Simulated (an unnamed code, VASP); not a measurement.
## CdS5 in VASP and in the unnamed code

Contents of INCAR:

```
SYSTEM = CdS5
PREC = Accurate
ENCUT = 600
EDIFF = 1E-7
ISMEAR = 0
SIGMA = 0.2
LREAL = .False.
LASPH = .True.
NELM = 60
ALGO = Normal
ISIF = 3
LWAVE = .False.
LCHARG = .False.
GGA = PE
IBRION = 2
NSW = 36
EDIFFG = -0.08
```

Contents of KPOINTS:

```
regular mesh
0
Gamma
  4 4 2
  0 0 0
```

POSCAR

```
CdS5
1.0
    2.9700000000     -2.9700000000      0.0000000000
    2.9700000000      2.9700000000      0.0000000000
    0.0000000000      0.0000000000      7.6500000000
Cd S
1 5
Direct
    0.0000000000      0.0000000000      0.0000000000
    0.7540000000      0.1280000000      0.7060000000
    0.0200000000      0.9800000000      0.5000000000
    0.8720000000      0.2460000000      0.2940000000
    0.5000000000      0.0000000000      0.1900000000
    0.0000000000      0.5000000000      0.8100000000
```

Input for the unnamed code:

```yaml
crystal:
  lattice:
    - [2.97, -2.97, 0.0]
    - [2.97, 2.97, 0.0]
    - [0.0, 0.0, 7.65]
  atoms:
    - { symbol: Cd, position: [0.0, 0.0, 0.0] }
    - { symbol: S, position: [0.754, 0.128, 0.706] }
    - { symbol: S, position: [0.02, 0.98, 0.5] }
    - { symbol: S, position: [0.872, 0.246, 0.294] }
    - { symbol: S, position: [0.5, 0.0, 0.19] }
    - { symbol: S, position: [0.0, 0.5, 0.81] }
basis:
  ecutwfc: 420
kpoints:
  mp_grid: { grid: [4, 4, 2] }
hamiltonian:
  xc: pbe
scf:
  occupations: { method: gaussian, width: 0.2 }
  lower_state_search: "off"
output:
  forces: true
  stress: true
  eigenvalues: true
relax:
  adjacent_minimum: "off"
  f_tol: 0.08
  max_steps: 16
  cell: { stress_tol: 0.8 }
```

Alike in both runs: task relaxation of cell and atoms; functional PBE; k mesh 4 × 4 × 2; occupations gaussian, width 0.2 eV; no spin polarisation.

|  | VASP | unnamed code |
| --- | --- | --- |
| version | VASP 6.6.1 | unnamed code |
| potentials or method | VASP PAW PBE potentials, release 64 (Cd, S), cutoff 600 eV | scalar-relativistic, plane waves, PAW |
| valence electrons in the cell | 42 | 50 |

The unnamed code gave:

```
gap on the k mesh at the Fermi level, each at its own relaxed structure (eV) : 1.44
relaxed volume (Å³/atom)                                                     : 29.49
relaxed cell length with the largest relative difference (Å)                 : 9.251
```

Estimate VASP's values.

gap on the k mesh at the Fermi level, each at its own relaxed structure (eV): 1.50; relaxed volume (Å³/atom): 28.64; relaxed cell length with the largest relative difference (Å): 9.078.

VASP's potentials hold 42 valence electrons a cell and the unnamed code's 50, so a difference there can come from the potentials and not from the codes.

Noted on VASP's run: the volume moved by over 15 %.

How long it took:

|  | VASP | unnamed code |
| --- | --- | --- |
| wall time | not given | 39 s |
| run on | 1 core | 1 thread |
| processor | AMD EPYC 9R45 (Zen 5) | Intel Xeon 6975P-C (Granite Rapids) |
| launch command | `mpirun -np 1 vasp_std > vasp.out` | `dft run input.yaml --threads 1 --pin off --max-ram 2560MiB --backend cpu --events-out ev --progress --plain --runs-dir out` |

Each run was timed once on a shared host, so it is rough. The unnamed code's time covers its whole relaxation, of 13 steps. The unnamed code was a development build.
